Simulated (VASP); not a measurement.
Wanted: the native input for a VASP 6.6.1 run.

* Task: single point
* Functional: r2SCAN
* Potentials or basis: VASP PAW PBE potentials, release 64 (Mn_pv, H, O)
* Cutoff: 660 eV
* k mesh: 7 × 7 × 5
* Occupations: fermi-dirac, width 0.1 eV
* Spin: collinear spin, ferromagnetic start
* Starting moments: [5.2, 0.0, 0.0, 0.0, 0.0] μB
* Hubbard terms: Mn d U = 8.0 eV
* Dipole correction: no
* Further INCAR settings: ALGO = Normal; EDIFF = 1e-06; NBANDS = 26

MnH2O2:

```
Mn H O
1.0
     3.25000    0.00000    0.00000
    -1.62500    2.81458    0.00000
     0.00000    0.00000    4.48000
Mn H O
1 2 2
Direct
  0.00000 0.00000 0.00000
  0.33333 0.66667 0.44600
  0.66667 0.33333 0.55400
  0.33333 0.66667 0.22600
  0.66667 0.33333 0.77400
```

One way to write it, as run:

POSCAR

```
MnH2O2
1.0
    3.2500000000      0.0000000000      0.0000000000
   -1.6250000000      2.8145800000      0.0000000000
    0.0000000000      0.0000000000      4.4800000000
Mn H O
1 2 2
Direct
    0.0000000000      0.0000000000      0.0000000000
    0.3333333333      0.6666666667      0.4460000000
    0.6666666667      0.3333333333      0.5540000000
    0.3333333333      0.6666666667      0.2260000000
    0.6666666667      0.3333333333      0.7740000000
```

INCAR.step1

```
PREC     = Accurate       # precision mode
ENCUT    = 660            # plane-wave cutoff, eV
ISMEAR   = -1             # smearing method
SIGMA    = 0.1            # smearing width, eV
LREAL    = False          # projectors in reciprocal space
LASPH    = True           # aspherical terms in the spheres
NELM     = 200            # most SCF steps
ISPIN    = 2              # spin polarisation
MAGMOM   = 5.2 0 0 0 0    # initial moments
LMAXMIX  = 4              # l up to which the mixer works
LDAU     = True           # DFT+U
LDAUTYPE = 2            
LDAUL    = 2 -1 -1        # shell
LDAUU    = 8 0 0          # U, eV
LDAUJ    = 0 0 0        
NBANDS   = 26             # bands
GGA      = PE             # functional
ALGO     = Normal         # electronic algorithm
EDIFF    = 1E-5           # SCF threshold, eV
LWAVE    = True           # write WAVECAR
LCHARG   = False          # write CHGCAR
GGA_COMPAT= False
```

INCAR.step2

```
PREC     = Accurate       # precision mode
ENCUT    = 660            # plane-wave cutoff, eV
EDIFF    = 1E-6           # SCF threshold, eV
ISMEAR   = -1             # smearing method
SIGMA    = 0.1            # smearing width, eV
LREAL    = False          # projectors in reciprocal space
LASPH    = True           # aspherical terms in the spheres
NELM     = 200            # most SCF steps
ALGO     = Normal         # electronic algorithm
ISIF     = 2              # what is computed and relaxed
LWAVE    = False          # write WAVECAR
LCHARG   = False          # write CHGCAR
ISPIN    = 2              # spin polarisation
MAGMOM   = 5.2 0 0 0 0    # initial moments
LORBIT   = 11             # projections on sites
LMAXMIX  = 4              # l up to which the mixer works
LDAU     = True           # DFT+U
LDAUTYPE = 2            
LDAUL    = 2 -1 -1        # shell
LDAUU    = 8 0 0          # U, eV
LDAUJ    = 0 0 0        
LDAUPRINT= 1            
METAGGA  = R2SCAN         # meta-GGA
LMIXTAU  = True         
NBANDS   = 26             # bands
ISTART   = 1            
GGA_COMPAT= False
```

KPOINTS

```
Automatic mesh
0
Gamma
  7 7 5
```

Potentials or basis: VASP PAW PBE potentials, release 64 (Mn_pv, H, O).

The run is started by

```bash
$ cat potpaw_PBE.64/Mn_pv/POTCAR potpaw_PBE.64/H/POTCAR potpaw_PBE.64/O/POTCAR > POTCAR
$ cp INCAR.step1 INCAR
$ mpirun -np 1 vasp_std > vasp.out
$ cp INCAR.step2 INCAR
$ mpirun -np 1 vasp_std > vasp.out
```

Results of the run:

| Property | Result |
| --- | --- |
| Pressure | 10.2 GPa |
| Largest force | 2.079 eV/Å |
| Band gap on the k mesh | 2.84 eV (least direct gap 3.05 eV) |
| Net moment | 5.00 μB per cell |
| Site moments | Mn +4.75; H +0.01; O +0.03 μB |
| Valence electrons inside the program's atomic spheres | Mn 11.40; H 0.73; O 5.18 |

Caveat: the stress differs along the axes, from 4 to 13 GPa; the PAW data sets were made with another functional, which shifts forces and pressure a little; a cell with one magnetic atom can't hold antiferromagnetic order, which such compounds often take.

Wall time 5.4 min on 1 thread of Intel Xeon 8259CL (shared host), peak memory 0.25 GiB.
